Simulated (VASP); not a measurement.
# Ca2CuS2O2 (P4/mmm) in VASP: single point with PBE

Aim: the single point of Ca2CuS2O2 with PBE.

Everything below comes from runs of VASP 6.6.1. Logs are shortened: lines on timing, memory, paths and dates and some standing lists are left out, and cuts for length are marked.

## Step 1: The cell of the first run

It takes space group P4/mmm (No. 123, tetragonal). The conventional cell has a = 3.862 Å, b = 3.862 Å, c = 7.745 Å, α = 90.00°, β = 90.00°, γ = 90.00°. Within 3.3 Å of Ca (site symmetry 4mm) lie 4 O at 2.52 Å and 4 S at 2.98 Å and 4 Cu at 3.17 Å and 1 Ca at 3.22 Å. Within 2.6 Å of Cu (site symmetry 4/mmm) lie 4 O at 1.93 Å. Within 3.0 Å of S (site symmetry 4mm) lie 1 S at 2.14 Å and 1 Cu at 2.80 Å and 4 Ca at 2.98 Å. O (site symmetry mmm) has 2 Cu at 1.93 Å and 4 Ca at 2.52 Å within 2.6 Å.

## Step 2: Single point, PBE

Contents of INCAR:

```
ALGO = Normal ; EDIFF = 1E-6
ENCUT = 820 ; GGA = PE
GGA_COMPAT = F ; ISIF = 2
ISMEAR = 0 ; LASPH = T
LCHARG = F ; LREAL = F
LWAVE = F ; NBANDS = 40
NELM = 120 ; PREC = Accurate
SIGMA = 0.05
```

Contents of KPOINTS:

```
k-points
0
Gamma
  6 6 3
```

Contents of POSCAR:

```
Ca2CuS2O2
1.0
    3.8624990000      0.0000000000      0.0000000000
    0.0000000000      3.8624990000      0.0000000000
    0.0000000000      0.0000000000      7.7454740000
Ca Cu S O
2 1 2 2
Direct
    0.5000000000      0.5000000000      0.7081120000
    0.5000000000      0.5000000000      0.2918880000
    0.0000000000      0.0000000000      0.5000000000
    0.0000000000      0.0000000000      0.8616880000
    0.0000000000      0.0000000000      0.1383120000
    0.0000000000      0.5000000000      0.5000000000
    0.5000000000      0.0000000000      0.5000000000
```

Potentials or basis: VASP PAW PBE potentials, release 64 (Ca_sv, Cu_sv_GW, S, O).

Launch:

```
> cat potpaw_PBE.64/Ca_sv/POTCAR potpaw_PBE.64/Cu_sv_GW/POTCAR potpaw_PBE.64/S/POTCAR potpaw_PBE.64/O/POTCAR > POTCAR
> mpirun -np 1 vasp_std > vasp.out
```

OUTCAR:

```text
EDIFF = 1E-6
   ENCUT = 820
   GGA = PE
   ISIF = 2
   ISMEAR = 0
   LASPH = T
   LREAL = F
   NELM = 120
   PREC = Accurate

 ion  position               nearest neighbor table
   1  0.500  0.500  0.708-   6 2.52   7 2.52   7 2.52   6 2.52   4 2.98   4 2.98   4 2.98   4 2.98

   2  0.500  0.500  0.292-   6 2.52   7 2.52   7 2.52   6 2.52   5 2.98   5 2.98   5 2.98   5 2.98

   3  0.000  0.000  0.500-   6 1.93   7 1.93   6 1.93   7 1.93
   4  0.000  0.000  0.862-   5 2.14   1 2.98   1 2.98   1 2.98   1 2.98
   5  0.000  0.000  0.138-   4 2.14   2 2.98   2 2.98   2 2.98   2 2.98
   6  0.000  0.500  0.500-   3 1.93   3 1.93   1 2.52   2 2.52   1 2.52   2 2.52
   7  0.500  0.000  0.500-   3 1.93   3 1.93   1 2.52   1 2.52   2 2.52   2 2.52

  LATTYP: Found a simple tetragonal cell.
 ALAT       =     3.8624990000
 C/A-ratio  =     2.0053012311

  Lattice vectors:

 A1 = (   3.8624990000,   0.0000000000,   0.0000000000)
 A2 = (   0.0000000000,   3.8624990000,   0.0000000000)
 A3 = (   0.0000000000,   0.0000000000,   7.7454740000)

Analysis of symmetry for initial positions (statically):
=====================================================================
 Subroutine PRICEL returns:
 Original cell was already a primitive cell.

 Routine SETGRP: Setting up the symmetry group for a
 simple tetragonal supercell.

 Subroutine GETGRP returns: Found 16 space group operations
 (whereof 16 operations were pure point group operations)
 out of a pool of 16 trial point group operations.

The static configuration has the point symmetry D_4h.

Analysis of symmetry for dynamics (positions and initial velocities):
=====================================================================
 Subroutine PRICEL returns:
 Original cell was already a primitive cell.

 Routine SETGRP: Setting up the symmetry group for a
 simple tetragonal supercell.

 Subroutine GETGRP returns: Found 16 space group operations
 (whereof 16 operations were pure point group operations)
 out of a pool of 16 trial point group operations.

The dynamic configuration has the point symmetry D_4h.

 Subroutine INISYM returns: Found 16 space group operations
 (whereof 16 operations are pure point group operations),
 and found     1 'primitive' translations

----------------------------------------------------------------------------------------

                                     Primitive cell

  volume of cell :     115.5539

  direct lattice vectors                    reciprocal lattice vectors
     3.862499000  0.000000000  0.000000000     0.258899743  0.000000000  0.000000000
     0.000000000  3.862499000  0.000000000     0.000000000  0.258899743  0.000000000
     0.000000000  0.000000000  7.745474000     0.000000000  0.000000000  0.129107657

  length of vectors
     3.862499000  3.862499000  7.745474000     0.258899743  0.258899743  0.129107657

  position of ions in fractional coordinates (direct lattice)
     0.500000000  0.500000000  0.708112000
     0.500000000  0.500000000  0.291888000
     0.000000000  0.000000000  0.500000000
     0.000000000  0.000000000  0.861688000
     0.000000000  0.000000000  0.138312000
     0.000000000  0.500000000  0.500000000
     0.500000000  0.000000000  0.500000000

  ion indices of the primitive-cell ions
   primitive index   ion index
                 1           1
                 2           2
                 3           3
                 4           4
                 5           5
                 6           6
                 7           7

----------------------------------------------------------------------------------------

 KPOINTS: k-points

Automatic generation of k-mesh.
 Grid dimensions read from file:
 generate k-points for:    6    6    3

 Generating k-lattice:

  Cartesian coordinates                     Fractional coordinates (reciprocal lattice)
     0.043149957  0.000000000  0.000000000     0.166666667  0.000000000  0.000000000
     0.000000000  0.043149957  0.000000000     0.000000000  0.166666667  0.000000000
     0.000000000  0.000000000  0.043035886     0.000000000  0.000000000  0.333333333

  Length of vectors
     0.043149957  0.043149957  0.043035886

  Shift w.r.t. Gamma in fractional coordinates (k-lattice)
     0.000000000  0.000000000  0.000000000

 Subroutine IBZKPT returns following result:
 ===========================================

 Found     20 irreducible k-points:

 Following reciprocal coordinates:
            Coordinates               Weight
  0.000000  0.000000  0.000000      1.000000
  0.166667  0.000000  0.000000      4.000000
  0.333333  0.000000  0.000000      4.000000
  0.500000  0.000000  0.000000      2.000000
  0.166667  0.166667  0.000000      4.000000
  0.333333  0.166667  0.000000      8.000000
[... 12 lines left out ...]
  0.500000  0.333333  0.333333      8.000000
  0.500000  0.500000  0.333333      2.000000
   k-points           NKPTS =     20   k-points in BZ     NKDIM =     20   number of bands    NBANDS=     40
   number of dos      NEDOS =    301   number of ions     NIONS =      7
   total plane-waves  NPLWV =  93312
   dimension x,y,z NGX =    36 NGY =   36 NGZ =   72
   dimension x,y,z NGXF=    72 NGYF=   72 NGZF=  144
   ions per type =               2   1   2   2
   NGX,Y,Z   is equivalent  to a cutoff of  15.49, 15.49, 15.45 a.u.
   NGXF,Y,Z  is equivalent  to a cutoff of  30.99, 30.99, 30.91 a.u.
 SYSTEM =  unknown system
   PREC   = accura    normal or accurate (medium, high low for compatibility)
   ISTART =      0    job   : 0-new  1-cont  2-samecut
   ICHARG =      2    charge: 1-file 2-atom 10-const
   ISPIN  =      1    spin polarized calculation?
   LNONCOLLINEAR =      F non collinear calculations
   LSORBIT =      F    spin-orbit coupling
   LASPH  =      T    aspherical Exc in radial PAW
   ENCUT  =  820.0 eV  60.27 Ry    7.76 a.u.   9.02  9.02 18.08*2*pi/ulx,y,z
   NELM   =    120;   NELMIN=  2; NELMDL= -5     # of ELM steps
   EDIFF  = 0.1E-05   stopping-criterion for ELM
   LREAL  =      F    real-space projection
   EDIFFG = 0.1E-04   stopping-criterion for IOM
   NSW    =      0    number of steps for IOM
   IBRION =     -1    ionic relax: 0-MD 1-quasi-New 2-CG
   NFREE  =      0    steps in history (QN), initial steepest desc. (CG)
   ISIF   =      2    stress and relaxation
   ISYM   =      2    0-nonsym 1-usesym 2-fastsym
   POTIM  = 0.5000    time-step for ionic-motion
   TEBEG  =    0.0;   TEEND  =   0.0 temperature during run
   PSTRESS=    0.0 pullay stress
   NELECT =      63.0000    total number of electrons
   NUPDOWN=      -1.0000    fix difference up-down
   EMIN   =  10.00;   EMAX   =-10.00  energy-range for DOS
   EFERMI =   0.00;   METHOD = LEGACY
   ISMEAR =     0;   SIGMA  =   0.05  broadening in eV -4-tet -1-fermi 0-gaus
   EFERMI_NEDOS =   21; number of points for ismear=-14 and -15
   IALGO  =     38    algorithm
   IMIX   =      4    mixing-type and parameters
     AMIX     =   0.40;   BMIX     =  1.00
     AMIX_MAG =   1.60;   BMIX_MAG =  1.00
  volume/ion in A,a.u.               =      16.51       111.40
  Fermi-wavevector in a.u.,A,eV,Ry     =   1.337396  2.527312 24.335770  1.788629
  Thomas-Fermi vector in A             =   2.465948
   LORBIT       =      0    0 simple, 1 ext, 2 COOP (PROOUT), +10 PAW based schemes
   GGA     = PE    functional components
   LHFCALC =     F    Hartree Fock is set to
   AEXX    =    0.0000 exact exchange contribution
   IVDW    =     0    specifies the selected vdW correction
   LEPSILON=     F    determine dielectric tensor
   LRPA    =     F    only Hartree local field effects (RPA)
 non-spin polarized calculation
 Gauss-broadening in eV      SIGMA  =   0.05
  energy-cutoff  :      820.00
  volume of cell :      115.55
 maximum number of plane-waves:      6200
   NGX = 19   NGY = 19   NGZ = 37

 number of electron      63.0000009 magnetization

 Free energy of the ion-electron system (eV)
  ---------------------------------------------------
  ext. energy  EPLUGINS =         0.00000000
  ---------------------------------------------------
  free energy    TOTEN  =       -36.99780586 eV

  energy without entropy =      -36.99250355  energy(sigma->0) =      -36.99515470

 E-fermi :   4.0731     XC(G=0): -10.0604

 val. band max:        4.0730646926   @ k =   0.3333   0.1667   0.3333
 cond. band min:       4.1144306028   @ k =   0.3333   0.1667   0.0000
 fundamental gap:      0.0413659102
 Fermi energy:         4.0730751072

 k-point     1 :       0.0000    0.0000    0.0000
  band No.  band energies     occupation
      1    -108.7172      2.00000
      2     -66.1993      2.00000
      3     -66.1993      2.00000
      4     -65.8710      2.00000
      5     -35.6949      2.00000
      6     -35.6666      2.00000
[... 32 lines left out ...]
     39       9.3217      0.00000
     40       9.5193      0.00000

 k-point     2 :       0.1667    0.0000    0.0000
  band No.  band energies     occupation
      1    -108.7171      2.00000
      2     -66.1993      2.00000
      3     -66.1992      2.00000
      4     -65.8710      2.00000
      5     -35.6930      2.00000
      6     -35.6649      2.00000
[... 32 lines left out ...]
     39       9.2429      0.00000
     40       9.4628      0.00000

 k-point     3 :       0.3333    0.0000    0.0000
  band No.  band energies     occupation
      1    -108.7172      2.00000
      2     -66.1995      2.00000
      3     -66.1992      2.00000
      4     -65.8711      2.00000
      5     -35.6892      2.00000
      6     -35.6617      2.00000
[... 681 lines left out ...]
  band No.  band energies     occupation
      1    -108.7172      2.00000
      2     -66.1996      2.00000
      3     -66.1994      2.00000
      4     -65.8710      2.00000
      5     -35.6817      2.00000
      6     -35.6555      2.00000
[... 32 lines left out ...]
     39      10.1281      0.00000
     40      10.3537      0.00000

 k-point    20 :       0.5000    0.5000    0.3333
  band No.  band energies     occupation
      1    -108.7172      2.00000
      2     -66.1996      2.00000
      3     -66.1996      2.00000
      4     -65.8710      2.00000
      5     -35.6799      2.00000
      6     -35.6539      2.00000
[... 32 lines left out ...]
     39      10.5513      0.00000
     40      10.6223      0.00000

------------------------ aborting loop because EDIFF is reached ----------------------------------------

  FORCE on cell =-STRESS in cart. coord.  units (eV):
  Direction    XX          YY          ZZ          XY          YZ          ZX
  --------------------------------------------------------------------------------------
  -------------------------------------------------------------------------------------
  Total        0.0392794      0.0392794      0.0399180      0.0000000      0.0000000      0.0000000
  in kB        0.5446160      0.5446160      0.5534711      0.0000000      0.0000000      0.0000000
  external PRESSURE =       0.5475677 kB  Pullay stress =       0.0000000 kB

 VOLUME and BASIS-vectors are now :
 -----------------------------------------------------------------------------
  energy-cutoff  :      820.00
  volume of cell :      115.55
      direct lattice vectors                 reciprocal lattice vectors
     3.862499000  0.000000000  0.000000000     0.258899743  0.000000000  0.000000000
     0.000000000  3.862499000  0.000000000     0.000000000  0.258899743  0.000000000
     0.000000000  0.000000000  7.745474000     0.000000000  0.000000000  0.129107657

 POSITION                                       TOTAL-FORCE (eV/Angst)
 -----------------------------------------------------------------------------------
      1.93125      1.93125      5.48466        -0.000000     -0.000000     -0.051793
      1.93125      1.93125      2.26081         0.000000      0.000000      0.051793
      0.00000      0.00000      3.87274         0.000000     -0.000000     -0.000000
      0.00000      0.00000      6.67418         0.000000     -0.000000     -0.003354
      0.00000      0.00000      1.07129         0.000000     -0.000000      0.003354
      0.00000      1.93125      3.87274         0.000000     -0.000000     -0.000000
      1.93125      0.00000      3.87274         0.000000     -0.000000     -0.000000
 -----------------------------------------------------------------------------------
    total drift:                                0.000000      0.000000      0.000000

  FREE ENERGIE OF THE ION-ELECTRON SYSTEM (eV)
  ---------------------------------------------------
  free  energy   TOTEN  =       -36.9978058573 eV

  energy  without entropy=      -36.9925035460  energy(sigma->0) =      -36.99515470
```

It took 6.1 min on 1 thread of AMD EPYC 7R43 (Zen 3), shared host; peak memory 0.4 GiB.

What came out:

| Quantity | Value |
| --- | --- |
| Free energy | -36.9978 eV |
| Pressure | 0.1 GPa |
| Largest force | 0.052 eV/Å |
| Band gap on the k mesh | zero (an odd number of electrons rules out a gap without spin polarisation) |

Forces on the atoms (eV/Å):
```
Ca   0.000  0.000 -0.052
Ca   0.000  0.000  0.052
Cu   0.000  0.000  0.000
S    0.000  0.000 -0.003
S    0.000  0.000  0.003
O    0.000  0.000  0.000
O    0.000  0.000  0.000
```

Levels at points of the mesh, in eV from the Fermi level:
```csv
k point,band 29,band 30,band 31,band 32,band 33,band 34
"(0.00, 0.00, 0.00)",-1.81,-1.81,-0.12,-0.12,2.10,2.58
"(0.50, 0.00, 0.00)",-1.27,-0.84,-0.50,-0.28,2.07,3.25
"(0.50, 0.50, 0.00)",-1.19,-1.07,-1.07,1.09,1.96,3.44
```

Caveat: an odd number of electrons without spin polarisation forces a metal; a magnetic or distorted state may lie lower; semilocal functionals often make such compounds metallic where correlation or magnetic order opens a gap, which also shifts bond lengths. With open d or f shells a metallic result of PBE can be an artefact of self-interaction; +U or a hybrid may open a gap.

The gap in the log of VASP goes by the Fermi energy; the results here count the filled bands.